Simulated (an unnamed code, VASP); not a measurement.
**Two plane-wave programs on BAs**

The input INCAR:

```
  ALGO = Normal
  EDIFF = 1E-6
  ENCUT = 500
  GGA = PE
  GGA_COMPAT = F
  ISIF = 2
  ISMEAR = 0
  LASPH = T
  LCHARG = T
  LELF = T
  LREAL = F
  LVHAR = T
  LWAVE = F
  NBANDS = 11
  NELM = 120
  PREC = Accurate
  SIGMA = 0.01
```

The input KPOINTS:

```
k-points
0
Gamma
  6 6 6
```

The input POSCAR:

```
BAs
1.0
    0.0000000000      2.3885000000      2.3885000000
    2.3885000000      0.0000000000      2.3885000000
    2.3885000000      2.3885000000      0.0000000000
B As
1 1
Direct
    0.0000000000      0.0000000000      0.0000000000
    0.2520933640      0.2479066360      0.2520933640
```

Input for the unnamed code:

```yaml
crystal:
  lattice:
    - [0.0, 2.3885, 2.3885]
    - [2.3885, 0.0, 2.3885]
    - [2.3885, 2.3885, 0.0]
  atoms:
    - { symbol: B, position: [0.0, 0.0, 0.0] }
    - { symbol: As, position: [0.25209336403600585, 0.24790663596399415, 0.25209336403600585] }
basis:
  ecutwfc: 420.0
kpoints:
  mp_grid:
    grid: [6, 6, 6]
    shift: [0.0, 0.0, 0.0]
hamiltonian:
  xc: pbe
  pseudopotentials:
    kind: paw
scf:
  occupations:
    method: fixed
output:
  polarization: {}
```

Alike in both runs: task single point; functional PBE; k mesh 6 × 6 × 6; no spin polarisation.

|  | VASP | unnamed code |
| --- | --- | --- |
| version | VASP 6.6.1 | unnamed code |
| potentials or method | VASP PAW PBE potentials, release 64 (B, As), cutoff 500 eV | plane waves, PAW |
| occupations | gaussian, width 0.01 eV | fixed |
| valence electrons in the cell | 8 | 18 |

|  | VASP | unnamed code | unnamed code less VASP |
| --- | --- | --- | --- |
| gap on the k mesh at the Fermi level (eV) | 1.20 | 1.21 | +0.008 |

VASP's potentials hold 8 valence electrons a cell and the unnamed code's 18, so a difference there can come from the potentials and not from the codes.
